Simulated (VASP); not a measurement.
# BiSb (Fm-3m) in VASP: notebook

Runs on BiSb. Level: LDA. Tasks: single point.

Everything below comes from runs of VASP 6.6.1. Logs are shortened: lines on timing, memory, paths and dates and some standing lists are left out, and cuts for length are marked.

## (1) The cell of the first run

The structure is cubic, space group Fm-3m (No. 225). The conventional cell has a = 6.254 Å, b = 6.254 Å, c = 6.254 Å, α = 90.00°, β = 90.00°, γ = 90.00°. Within 4.1 Å of Sb (site symmetry m-3m) lie 6 Bi at 3.13 Å. Bi (site symmetry m-3m) has 6 Sb at 3.13 Å within 4.1 Å.

## (2) Single point, LDA

File INCAR:

```
SYSTEM = BiSb
  PREC = Accurate
  ENCUT = 500
  EDIFF = 1E-6
  ISMEAR = 0
  SIGMA = 0.05
  LREAL = .FALSE.
  LASPH = .TRUE.
  NELM = 120
  ALGO = Normal
  ISIF = 2
  LWAVE = .FALSE.
  LCHARG = .FALSE.
  GGA = CA
  NBANDS = 17
  GGA_COMPAT = .FALSE.
```

File KPOINTS:

```
Automatic mesh
0
G
  6 6 6
  0 0 0
```

File POSCAR:

```
BiSb
1.0
    0.0000000000      3.1271437777      3.1271437777
    3.1271437777      0.0000000000      3.1271437777
    3.1271437777      3.1271437777      0.0000000000
Sb Bi
1 1
Direct
    0.0000000000      0.0000000000      0.0000000000
    0.5000000000      0.5000000000      0.5000000000
```

Potentials or basis: VASP PAW LDA potentials, release 64 (Sb, Bi_d).

Launch:

```
$ cat potpaw_LDA.64/Sb/POTCAR potpaw_LDA.64/Bi_d/POTCAR > POTCAR
$ mpirun -np 1 vasp_std > vasp.out
```

OUTCAR:

```text
SYSTEM = BiSb
   PREC = Accurate
   ENCUT = 500
   EDIFF = 1E-6
   ISMEAR = 0
   LREAL = .FALSE.
   LASPH = .TRUE.
   NELM = 120
   ISIF = 2
   GGA = CA

 ion  position               nearest neighbor table
   1  0.000  0.000  0.000-   2 3.13   2 3.13   2 3.13   2 3.13   2 3.13   2 3.13
   2  0.500  0.500  0.500-   1 3.13   1 3.13   1 3.13   1 3.13   1 3.13   1 3.13

  LATTYP: Found a face centered cubic cell.
 ALAT       =     6.2542875554

  Lattice vectors:

 A1 = (   0.0000000000,   3.1271437777,   3.1271437777)
 A2 = (   3.1271437777,   0.0000000000,   3.1271437777)
 A3 = (   3.1271437777,   3.1271437777,   0.0000000000)

Analysis of symmetry for initial positions (statically):
=====================================================================
 Subroutine PRICEL returns:
 Original cell was already a primitive cell.

 Routine SETGRP: Setting up the symmetry group for a
 face centered cubic supercell.

 Subroutine GETGRP returns: Found 48 space group operations
 (whereof 48 operations were pure point group operations)
 out of a pool of 48 trial point group operations.

The static configuration has the point symmetry O_h .

Analysis of symmetry for dynamics (positions and initial velocities):
=====================================================================
 Subroutine PRICEL returns:
 Original cell was already a primitive cell.

 Routine SETGRP: Setting up the symmetry group for a
 face centered cubic supercell.

 Subroutine GETGRP returns: Found 48 space group operations
 (whereof 48 operations were pure point group operations)
 out of a pool of 48 trial point group operations.

The dynamic configuration has the point symmetry O_h .

 Subroutine INISYM returns: Found 48 space group operations
 (whereof 48 operations are pure point group operations),
 and found     1 'primitive' translations

----------------------------------------------------------------------------------------

                                     Primitive cell

  volume of cell :      61.1609

  direct lattice vectors                    reciprocal lattice vectors
     0.000000000  3.127143778  3.127143778    -0.159890314  0.159890314  0.159890314
     3.127143778  0.000000000  3.127143778     0.159890314 -0.159890314  0.159890314
     3.127143778  3.127143778  0.000000000     0.159890314  0.159890314 -0.159890314

  length of vectors
     4.422449142  4.422449142  4.422449142     0.276938147  0.276938147  0.276938147

  position of ions in fractional coordinates (direct lattice)
     0.000000000  0.000000000  0.000000000
     0.500000000  0.500000000  0.500000000

  ion indices of the primitive-cell ions
   primitive index   ion index
                 1           1
                 2           2

----------------------------------------------------------------------------------------

 KPOINTS: Automatic mesh

Automatic generation of k-mesh.
 Grid dimensions read from file:
 generate k-points for:    6    6    6

 Generating k-lattice:

  Cartesian coordinates                     Fractional coordinates (reciprocal lattice)
    -0.026648386  0.026648386  0.026648386     0.166666667  0.000000000  0.000000000
     0.026648386 -0.026648386  0.026648386     0.000000000  0.166666667  0.000000000
     0.026648386  0.026648386 -0.026648386     0.000000000  0.000000000  0.166666667

  Length of vectors
     0.046156358  0.046156358  0.046156358

  Shift w.r.t. Gamma in fractional coordinates (k-lattice)
     0.000000000  0.000000000  0.000000000

 Subroutine IBZKPT returns following result:
 ===========================================

 Found     16 irreducible k-points:

 Following reciprocal coordinates:
            Coordinates               Weight
  0.000000  0.000000  0.000000      1.000000
  0.166667  0.000000  0.000000      8.000000
  0.333333  0.000000  0.000000      8.000000
  0.500000  0.000000  0.000000      4.000000
  0.166667  0.166667  0.000000      6.000000
  0.333333  0.166667  0.000000     24.000000
[... 8 lines left out ...]
 -0.333333  0.333333  0.166667     24.000000
 -0.333333  0.500000  0.166667     12.000000
   k-points           NKPTS =     16   k-points in BZ     NKDIM =     16   number of bands    NBANDS=     17
   number of dos      NEDOS =    301   number of ions     NIONS =      2
   total plane-waves  NPLWV =  32768
   dimension x,y,z NGX =    32 NGY =   32 NGZ =   32
   dimension x,y,z NGXF=    64 NGYF=   64 NGZF=   64
   ions per type =               1   1
   NGX,Y,Z   is equivalent  to a cutoff of  12.03, 12.03, 12.03 a.u.
   NGXF,Y,Z  is equivalent  to a cutoff of  24.06, 24.06, 24.06 a.u.
 SYSTEM =  BiSb
   PREC   = accura    normal or accurate (medium, high low for compatibility)
   ISTART =      0    job   : 0-new  1-cont  2-samecut
   ICHARG =      2    charge: 1-file 2-atom 10-const
   ISPIN  =      1    spin polarized calculation?
   LNONCOLLINEAR =      F non collinear calculations
   LSORBIT =      F    spin-orbit coupling
   LASPH  =      T    aspherical Exc in radial PAW
   ENCUT  =  500.0 eV  36.75 Ry    6.06 a.u.   8.06  8.06  8.06*2*pi/ulx,y,z
   NELM   =    120;   NELMIN=  2; NELMDL= -5     # of ELM steps
   EDIFF  = 0.1E-05   stopping-criterion for ELM
   LREAL  =      F    real-space projection
   EDIFFG = 0.1E-04   stopping-criterion for IOM
   NSW    =      0    number of steps for IOM
   IBRION =     -1    ionic relax: 0-MD 1-quasi-New 2-CG
   NFREE  =      0    steps in history (QN), initial steepest desc. (CG)
   ISIF   =      2    stress and relaxation
   ISYM   =      2    0-nonsym 1-usesym 2-fastsym
   POTIM  = 0.5000    time-step for ionic-motion
   TEBEG  =    0.0;   TEEND  =   0.0 temperature during run
   PSTRESS=    0.0 pullay stress
   NELECT =      20.0000    total number of electrons
   NUPDOWN=      -1.0000    fix difference up-down
   EMIN   =  10.00;   EMAX   =-10.00  energy-range for DOS
   EFERMI =   0.00;   METHOD = LEGACY
   ISMEAR =     0;   SIGMA  =   0.05  broadening in eV -4-tet -1-fermi 0-gaus
   EFERMI_NEDOS =   21; number of points for ismear=-14 and -15
   IALGO  =     38    algorithm
   IMIX   =      4    mixing-type and parameters
     AMIX     =   0.40;   BMIX     =  1.00
     AMIX_MAG =   1.60;   BMIX_MAG =  1.00
  volume/ion in A,a.u.               =      30.58       206.37
  Fermi-wavevector in a.u.,A,eV,Ry     =   1.127873  2.131371 17.307946  1.272098
  Thomas-Fermi vector in A             =   2.264561
   LORBIT       =      0    0 simple, 1 ext, 2 COOP (PROOUT), +10 PAW based schemes
   GGA     = CA    functional components
   LHFCALC =     F    Hartree Fock is set to
   AEXX    =    0.0000 exact exchange contribution
   IVDW    =     0    specifies the selected vdW correction
   LEPSILON=     F    determine dielectric tensor
   LRPA    =     F    only Hartree local field effects (RPA)
 non-spin polarized calculation
 Gauss-broadening in eV      SIGMA  =   0.05
  energy-cutoff  :      500.00
  volume of cell :       61.16
 maximum number of plane-waves:      1588
   NGX = 17   NGY = 17   NGZ = 17

 number of electron      20.0000010 magnetization

 Free energy of the ion-electron system (eV)
  ---------------------------------------------------
  ext. energy  EPLUGINS =         0.00000000
  ---------------------------------------------------
  free energy    TOTEN  =        -9.31524165 eV

  energy without entropy =       -9.31198289  energy(sigma->0) =       -9.31361227

 E-fermi :   7.2322     XC(G=0): -10.0905

 val. band max:        7.2039465631   @ k =  -0.1667   0.1667   0.0000
 cond. band min:       7.2344740777   @ k =   0.1667   0.1667   0.0000
 fundamental gap:      0.0305275146
 Fermi energy:         7.2322238044

 k-point     1 :       0.0000    0.0000    0.0000
  band No.  band energies     occupation
      1     -15.6737      2.00000
      2     -15.6737      2.00000
      3     -15.6602      2.00000
      4     -15.6602      2.00000
      5     -15.6602      2.00000
      6      -5.9611      2.00000
[... 9 lines left out ...]
     16      12.3709      0.00000
     17      13.7666      0.00000

 k-point     2 :       0.1667    0.0000    0.0000
  band No.  band energies     occupation
      1     -15.6753      2.00000
      2     -15.6753      2.00000
      3     -15.6597      2.00000
      4     -15.6580      2.00000
      5     -15.6580      2.00000
      6      -5.6785      2.00000
[... 9 lines left out ...]
     16      12.9024      0.00000
     17      15.7416      0.00000

 k-point     3 :       0.3333    0.0000    0.0000
  band No.  band energies     occupation
      1     -15.6793      2.00000
      2     -15.6793      2.00000
      3     -15.6585      2.00000
      4     -15.6529      2.00000
      5     -15.6529      2.00000
      6      -4.8748      2.00000
[... 9 lines left out ...]
     16      14.3828      0.00000
     17      18.2806      0.00000

 k-point     4 :       0.5000    0.0000    0.0000
  band No.  band energies     occupation
      1     -15.6814      2.00000
      2     -15.6814      2.00000
      3     -15.6579      2.00000
      4     -15.6502      2.00000
      5     -15.6502      2.00000
      6      -4.0666      2.00000
[... 9 lines left out ...]
     16      16.1853      0.00000
     17      16.1853      0.00000
[... 183 lines left out ...]
      1     -15.6865      2.00000
      2     -15.6739      2.00000
      3     -15.6598      2.00000
      4     -15.6507      2.00000
      5     -15.6484      2.00000
      6      -4.2937      2.00000
[... 9 lines left out ...]
     16      15.7377      0.00000
     17      16.4691      0.00000

 k-point    15 :      -0.3333    0.3333    0.1667
  band No.  band energies     occupation
      1     -15.6865      2.00000
      2     -15.6757      2.00000
      3     -15.6555      2.00000
      4     -15.6540      2.00000
      5     -15.6461      2.00000
      6      -3.7304      2.00000
[... 9 lines left out ...]
     16      17.1007      0.00000
     17      17.4757      0.00000

 k-point    16 :      -0.3333    0.5000    0.1667
  band No.  band energies     occupation
      1     -15.6906      2.00000
      2     -15.6716      2.00000
      3     -15.6607      2.00000
      4     -15.6496      2.00000
      5     -15.6439      2.00000
      6      -3.6866      2.00000
[... 9 lines left out ...]
     16      17.7105      0.00000
     17      18.2237      0.00000

------------------------ aborting loop because EDIFF is reached ----------------------------------------

  FORCE on cell =-STRESS in cart. coord.  units (eV):
  Direction    XX          YY          ZZ          XY          YZ          ZX
  --------------------------------------------------------------------------------------
  -------------------------------------------------------------------------------------
  Total        0.0516196      0.0516196      0.0516196      0.0000000     -0.0000000      0.0000000
  in kB        1.3522325      1.3522325      1.3522325      0.0000000     -0.0000000      0.0000000
  external PRESSURE =       1.3522325 kB  Pullay stress =       0.0000000 kB

 VOLUME and BASIS-vectors are now :
 -----------------------------------------------------------------------------
  energy-cutoff  :      500.00
  volume of cell :       61.16
      direct lattice vectors                 reciprocal lattice vectors
     0.000000000  3.127143778  3.127143778    -0.159890314  0.159890314  0.159890314
     3.127143778  0.000000000  3.127143778     0.159890314 -0.159890314  0.159890314
     3.127143778  3.127143778  0.000000000     0.159890314  0.159890314 -0.159890314

 POSITION                                       TOTAL-FORCE (eV/Angst)
 -----------------------------------------------------------------------------------
      0.00000      0.00000      0.00000         0.000000      0.000000      0.000000
      3.12714      3.12714      3.12714        -0.000000     -0.000000     -0.000000
 -----------------------------------------------------------------------------------
    total drift:                               -0.000000     -0.000000      0.000000

  FREE ENERGIE OF THE ION-ELECTRON SYSTEM (eV)
  ---------------------------------------------------
  free  energy   TOTEN  =        -9.3152416492 eV

  energy  without entropy=       -9.3119828927  energy(sigma->0) =       -9.31361227
```

Wall time 6.2 s (1 thread of Intel Xeon 8481C, shared host); peak memory 0.16 GiB.

What came out:

| Quantity | Value |
| --- | --- |
| Free energy | -9.3152 eV |
| Pressure | 0.1 GPa |
| Band gap on the k mesh | zero (bands 10 and 11 overlap by 0.38 eV) |

Levels at points of the mesh, in eV from the Fermi level:
| k point | band 6 | band 7 | band 8 | band 9 | band 10 | band 11 | band 12 | band 13 | band 14 | band 15 |
| --- | --- | --- | --- | --- | --- | --- | --- | --- | --- | --- |
| (0.00, 0.00, 0.00) | -13.19 | -5.75 | -1.56 | -1.56 | -1.56 | 3.31 | 3.31 | 3.31 | 5.14 | 5.14 |
| (0.50, 0.00, 0.00) | -11.30 | -9.72 | -0.39 | -0.39 | -0.38 | -0.38 | -0.26 | 0.21 | 8.62 | 8.65 |
| (0.50, 0.50, 0.00) | -11.12 | -8.03 | -5.54 | -3.49 | -3.49 | 2.38 | 5.38 | 5.38 | 7.50 | 9.78 |

Caveat: spin-orbit coupling is left out, which moves the levels of the heavy elements.

(Continued in part 2 of 2.)

The gap in the log of VASP goes by the Fermi energy; the results here count the filled bands.